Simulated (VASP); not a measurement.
# Au in VASP: further runs

Au is run at these levels: LDA; tasks: single point.

Everything below comes from runs of VASP 6.6.1. Logs are shortened: lines on timing, memory, paths and dates and some standing lists are left out, and cuts for length are marked.

**1. The cell of the first run**

The structure is tetragonal, space group I4/mmm (No. 139). Conventional cell: a = 2.802 Å, b = 2.802 Å, c = 4.155 Å, α = 90.00°, β = 90.00°, γ = 90.00°. Au (site symmetry 4/mmm) has 12 Au at 2.80 to 2.87 Å within 3.7 Å.

**2. Single point, LDA**

INCAR

```
  PREC = Accurate
  ENCUT = 520
  EDIFF = 1E-6
  ISMEAR = 0
  SIGMA = 0.1
  LREAL = False
  LASPH = True
  NELM = 80
  ALGO = Fast
  ISIF = 2
  LWAVE = False
  LCHARG = False
  GGA = CA
  NBANDS = 18
  ISYM = 0
```

KPOINTS

```
regular mesh
0
Gamma
  9 9 16
```

POSCAR

```
Au
1.0
    3.9621891203      0.0000000000      0.0000000000
    0.0000000000      3.9621891203      0.0000000000
   -1.9810945601      0.0000000000      2.0774301896
Au
2
Direct
    0.0000000000      0.0000000000      0.0000000000
    0.5000000000      0.5000000000      0.0000000000
```

Potentials or basis: VASP PAW LDA potentials, release 64 (Au).

Started as:

```sh
> cat potpaw_LDA.64/Au/POTCAR > POTCAR
> mpirun -np 1 vasp_std > vasp.out
```

OUTCAR:

```text
PREC = Accurate
   ENCUT = 520
   EDIFF = 1E-6
   ISMEAR = 0
   LREAL = False
   LASPH = True
   NELM = 80
   ISIF = 2
   GGA = CA
   ISYM = 0

 ion  position               nearest neighbor table
   1  0.000  0.000  0.000-   2 2.80   2 2.80   2 2.80   2 2.80   2 2.87   2 2.87   2 2.87   2 2.87

   2  0.500  0.500  0.000-   1 2.80   1 2.80   1 2.80   1 2.80   1 2.87   1 2.87   1 2.87   1 2.87

IMPORTANT INFORMATION: All symmetrisations will be switched off!
NOSYMM: (Re-)initialisation of all symmetry stuff for point group C_1.

----------------------------------------------------------------------------------------

                                     Primitive cell

  volume of cell :      32.6135

  direct lattice vectors                    reciprocal lattice vectors
     3.962189120  0.000000000  0.000000000     0.252385732  0.000000000  0.240681975
     0.000000000  3.962189120  0.000000000     0.000000000  0.252385732  0.000000000
    -1.981094560  0.000000000  2.077430190     0.000000000  0.000000000  0.481363949

  length of vectors
     3.962189120  3.962189120  2.870618722     0.348749725  0.252385732  0.481363949

  position of ions in fractional coordinates (direct lattice)
     0.000000000  0.000000000  0.000000000
     0.500000000  0.500000000  0.000000000

  ion indices of the primitive-cell ions
   primitive index   ion index
                 1           1
                 2           2

----------------------------------------------------------------------------------------

 KPOINTS: regular mesh

Automatic generation of k-mesh.
 Grid dimensions read from file:
 generate k-points for:    9    9   16

 Generating k-lattice:

  Cartesian coordinates                     Fractional coordinates (reciprocal lattice)
     0.028042859  0.000000000  0.026742442     0.111111111  0.000000000  0.000000000
     0.000000000  0.028042859  0.000000000     0.000000000  0.111111111  0.000000000
     0.000000000  0.000000000  0.030085247     0.000000000  0.000000000  0.062500000

  Length of vectors
     0.038749969  0.028042859  0.030085247

  Shift w.r.t. Gamma in fractional coordinates (k-lattice)
     0.000000000  0.000000000  0.000000000

 -----------------------------------------------------------------------------
|                                                                             |
|           W    W    AA    RRRRR   N    N  II  N    N   GGGG   !!!           |
|           W    W   A  A   R    R  NN   N  II  NN   N  G    G  !!!           |
|           W    W  A    A  R    R  N N  N  II  N N  N  G       !!!           |
|           W WW W  AAAAAA  RRRRR   N  N N  II  N  N N  G  GGG   !            |
|           WW  WW  A    A  R   R   N   NN  II  N   NN  G    G                |
|           W    W  A    A  R    R  N    N  II  N    N   GGGG   !!!           |
|                                                                             |
|     Your reciprocal lattice and k-lattice belong to different lattice       |
|     classes:                                                                |
|                                                                             |
|        The reciprocal lattice is base centered orthorhombic,                |
|        whereas your k-lattice is simple monoclinic.                         |
|                                                                             |
|     Results are often still useful ...                                      |
|                                                                             |
 -----------------------------------------------------------------------------

 WARNING: IBZKPT: internal override: KBLOWUP is changed to .FALSE.
      ... skipping the blow-up phase ...

 Subroutine IBZKPT returns following result:
 ===========================================

 Found    649 irreducible k-points:

 Following reciprocal coordinates:
            Coordinates               Weight
  0.000000  0.000000  0.000000      1.000000
  0.111111  0.000000 -0.000000      2.000000
  0.222222  0.000000 -0.000000      2.000000
  0.333333  0.000000 -0.000000      2.000000
  0.444444  0.000000 -0.000000      2.000000
  0.000000  0.111111  0.000000      2.000000
[... 16 lines left out ...]
 -0.111111  0.222222  0.000000      2.000000
  0.000000  0.333333  0.000000      2.000000
 [... further k-points ...]
   k-points           NKPTS =    649   k-points in BZ     NKDIM =    649   number of bands    NBANDS=     18
   number of dos      NEDOS =    301   number of ions     NIONS =      2
   total plane-waves  NPLWV =  21600
   dimension x,y,z NGX =    30 NGY =   30 NGZ =   24
   dimension x,y,z NGXF=    60 NGYF=   60 NGZF=   48
   ions per type =               2
   NGX,Y,Z   is equivalent  to a cutoff of  12.59, 12.59, 13.90 a.u.
   NGXF,Y,Z  is equivalent  to a cutoff of  25.17, 25.17, 27.80 a.u.
 SYSTEM =  unknown system
   PREC   = accura    normal or accurate (medium, high low for compatibility)
   ISTART =      0    job   : 0-new  1-cont  2-samecut
   ICHARG =      2    charge: 1-file 2-atom 10-const
   ISPIN  =      1    spin polarized calculation?
   LNONCOLLINEAR =      F non collinear calculations
   LSORBIT =      F    spin-orbit coupling
   LASPH  =      T    aspherical Exc in radial PAW
   ENCUT  =  520.0 eV  38.22 Ry    6.18 a.u.   7.37  7.37  5.34*2*pi/ulx,y,z
   NELM   =     80;   NELMIN=  2; NELMDL= -5     # of ELM steps
   EDIFF  = 0.1E-05   stopping-criterion for ELM
   LREAL  =      F    real-space projection
   EDIFFG = 0.1E-04   stopping-criterion for IOM
   NSW    =      0    number of steps for IOM
   IBRION =     -1    ionic relax: 0-MD 1-quasi-New 2-CG
   NFREE  =      0    steps in history (QN), initial steepest desc. (CG)
   ISIF   =      2    stress and relaxation
   ISYM   =      0    0-nonsym 1-usesym 2-fastsym
   POTIM  = 0.5000    time-step for ionic-motion
   TEBEG  =    0.0;   TEEND  =   0.0 temperature during run
   PSTRESS=    0.0 pullay stress
   NELECT =      22.0000    total number of electrons
   NUPDOWN=      -1.0000    fix difference up-down
   EMIN   =  10.00;   EMAX   =-10.00  energy-range for DOS
   EFERMI =   0.00;   METHOD = LEGACY
   ISMEAR =     0;   SIGMA  =   0.10  broadening in eV -4-tet -1-fermi 0-gaus
   EFERMI_NEDOS =   21; number of points for ismear=-14 and -15
   IALGO  =     68    algorithm
   IMIX   =      4    mixing-type and parameters
     AMIX     =   0.40;   BMIX     =  1.00
     AMIX_MAG =   1.60;   BMIX_MAG =  1.00
  volume/ion in A,a.u.               =      16.31       110.04
  Fermi-wavevector in a.u.,A,eV,Ry     =   1.435765  2.713203 28.047348  2.061422
  Thomas-Fermi vector in A             =   2.555028
   LORBIT       =      0    0 simple, 1 ext, 2 COOP (PROOUT), +10 PAW based schemes
   GGA     = CA    functional components
   LHFCALC =     F    Hartree Fock is set to
   AEXX    =    0.0000 exact exchange contribution
   IVDW    =     0    specifies the selected vdW correction
   LEPSILON=     F    determine dielectric tensor
   LRPA    =     F    only Hartree local field effects (RPA)
 non-spin polarized calculation
 RMM-DIIS sequential band-by-band and
 Gauss-broadening in eV      SIGMA  =   0.10
  energy-cutoff  :      520.00
  volume of cell :       32.61
 maximum number of plane-waves:       902
 NGX is ok and might be reduce to    30

 number of electron      22.0000005 magnetization

 Free energy of the ion-electron system (eV)
  ---------------------------------------------------
  ext. energy  EPLUGINS =         0.00000000
  ---------------------------------------------------
  free energy    TOTEN  =        -8.88115282 eV

  energy without entropy =       -8.87815851  energy(sigma->0) =       -8.87965567

 E-fermi :  10.0662     XC(G=0): -13.2399

 val. band max:       10.0557036662   @ k =   0.2222   0.0000   0.5000
 cond. band min:      10.0803985503   @ k =  -0.4444  -0.4444   0.1875
 fundamental gap:      0.0246948841
 Fermi energy:        10.0661931461

 k-point     1 :       0.0000    0.0000    0.0000
  band No.  band energies     occupation
      1      -0.3402      2.00000
      2       2.5533      2.00000
      3       2.8884      2.00000
      4       4.7826      2.00000
      5       5.2540      2.00000
      6       5.2575      2.00000
[... 10 lines left out ...]
     17      27.5950      0.00000
     18      28.0920      0.00000

 k-point     2 :       0.1111    0.0000   -0.0000
  band No.  band energies     occupation
      1      -0.0471      2.00000
      2       2.7315      2.00000
      3       3.0666      2.00000
      4       4.7717      2.00000
      5       5.2576      2.00000
      6       5.3738      2.00000
[... 10 lines left out ...]
     17      27.2006      0.00000
     18      28.3408      0.00000

 k-point     3 :       0.2222    0.0000   -0.0000
  band No.  band energies     occupation
      1       0.7792      2.00000
      2       3.1010      2.00000
      3       3.6356      2.00000
      4       4.6357      2.00000
      5       5.4363      2.00000
      6       5.5422      2.00000
[... 10 lines left out ...]
     17      25.4954      0.00000
     18      28.1157      0.00000

 k-point     4 :       0.3333    0.0000   -0.0000
  band No.  band energies     occupation
      1       1.9651      2.00000
      2       3.5288      2.00000
      3       4.3046      2.00000
      4       4.4636      2.00000
      5       5.3721      2.00000
      6       5.4095      2.00000
[... 375 lines left out ...]
      4       4.8274      2.00000
      5       5.2249      2.00000
      6       5.6065      2.00000
[... 10 lines left out ...]
     17      25.7539      0.00000
     18      27.4368      0.00000

 k-point    23 :      -0.1111    0.2222    0.0000
  band No.  band energies     occupation
      1       0.5343      2.00000
      2       2.9274      2.00000
      3       3.2936      2.00000
      4       4.8410      2.00000
      5       5.1886      2.00000
      6       5.5298      2.00000
[... 10 lines left out ...]
     17      25.7389      0.00000
     18      27.8628      0.00000

 k-point    24 :       0.0000    0.3333    0.0000
  band No.  band energies     occupation
      1       0.9837      2.00000
      2       2.8358      2.00000
      3       3.3977      2.00000
      4       4.5674      2.00000
      5       5.4770      2.00000
      6       5.7896      2.00000
[... 10 lines left out ...]
     17      26.6850      0.00000
     18      26.7482      0.00000

 [... further k-points ...]

------------------------ aborting loop because EDIFF is reached ----------------------------------------

  FORCE on cell =-STRESS in cart. coord.  units (eV):
  Direction    XX          YY          ZZ          XY          YZ          ZX
  --------------------------------------------------------------------------------------
  -------------------------------------------------------------------------------------
  Total        1.0057492      0.8791219      0.5376274      0.0000006     -0.0000004     -0.0195026
  in kB       49.4087035     43.1879773     26.4116241      0.0000271     -0.0000174     -0.9580906
  external PRESSURE =      39.6694350 kB  Pullay stress =       0.0000000 kB

 VOLUME and BASIS-vectors are now :
 -----------------------------------------------------------------------------
  energy-cutoff  :      520.00
  volume of cell :       32.61
      direct lattice vectors                 reciprocal lattice vectors
     3.962189120  0.000000000  0.000000000     0.252385732  0.000000000  0.240681975
     0.000000000  3.962189120  0.000000000     0.000000000  0.252385732  0.000000000
    -1.981094560  0.000000000  2.077430190     0.000000000  0.000000000  0.481363949

 POSITION                                       TOTAL-FORCE (eV/Angst)
 -----------------------------------------------------------------------------------
      0.00000      0.00000      0.00000         0.000001     -0.000000      0.000002
      1.98109      1.98109      0.00000        -0.000001      0.000000     -0.000002
 -----------------------------------------------------------------------------------
    total drift:                                0.000000      0.000000     -0.000000

  FREE ENERGIE OF THE ION-ELECTRON SYSTEM (eV)
  ---------------------------------------------------
  free  energy   TOTEN  =        -8.8811528197 eV

  energy  without entropy=       -8.8781585126  energy(sigma->0) =       -8.87965567
```

Run time: 4.6 min. Hardware: 1 thread of Intel Xeon 8481C, shared host; peak memory 0.4 GiB.

Results:

```yaml
Free_energy: -8.8812 eV
Pressure: 4.0 GPa
Band_gap_on_the_k_mesh: zero (bands 11 and 12 overlap by 7.28 eV)
```

Caveat: the cell stands under pressure; spin-orbit coupling is left out, which moves the levels of the heavy elements.

**3. Single point, LDA**

This run uses another cell than the first one, of 16.47 Å³/atom.

INCAR

```
PREC     = Accurate       # precision mode
ENCUT    = 520            # plane-wave cutoff, eV
EDIFF    = 1E-7           # SCF threshold, eV
ISMEAR   = 0              # smearing method
SIGMA    = 0.1            # smearing width, eV
LREAL    = F              # projectors in reciprocal space
LASPH    = T              # aspherical terms in the spheres
NELM     = 60             # most SCF steps
ALGO     = Fast           # electronic algorithm
ISIF     = 2              # what is computed and relaxed
LWAVE    = F              # write WAVECAR
LCHARG   = F              # write CHGCAR
NBANDS   = 18             # bands
ISYM     = 0
```

KPOINTS

```
Automatic mesh
0
Gamma
  9 9 16
```

POSCAR

```
Au
1.0
    3.9621871412      0.0000000000     -0.0039601457
    0.0000000000      3.9621891203      0.0000000000
   -1.9831699294      0.0000000000      2.1004765436
Au
2
Direct
    0.0000000000      0.0000000000      0.0000000000
    0.5000000000      0.5000000000      0.0000000000
```

Potentials or basis: VASP PAW LDA potentials, release 64 (Au).

Started as:

```sh
> cat potpaw_LDA.64/Au/POTCAR > POTCAR
> mpirun -np 1 vasp_std > vasp.out
```

Wall time 5.3 min (1 thread of Intel Xeon 8481C, shared host); peak memory 0.4 GiB.

The run converged. Its results:

```yaml
Free_energy: -8.8845 eV
Pressure: 1.8 GPa
Band_gap_on_the_k_mesh: zero (bands 11 and 12 overlap by 7.14 eV)
```

Stress tensor (GPa, compression positive):
```
 2.70  0.00 -0.05
 0.00  2.33  0.00
-0.05  0.00  0.37
```

Levels at points of the mesh, in eV from the Fermi level:
```
           k point  band 9  band 10  band 11  band 12  band 13  band 14
(0.00, 0.00, 0.00)   -2.08    -1.89    -1.42     1.20     6.49     9.62
(0.00, 0.00, 0.50)   -1.69    -1.42     0.21     1.20     5.11     6.50
```

Caveat: spin-orbit coupling is left out, which moves the levels of the heavy elements.

The gap in the log of VASP goes by the Fermi energy; the results here count the filled bands.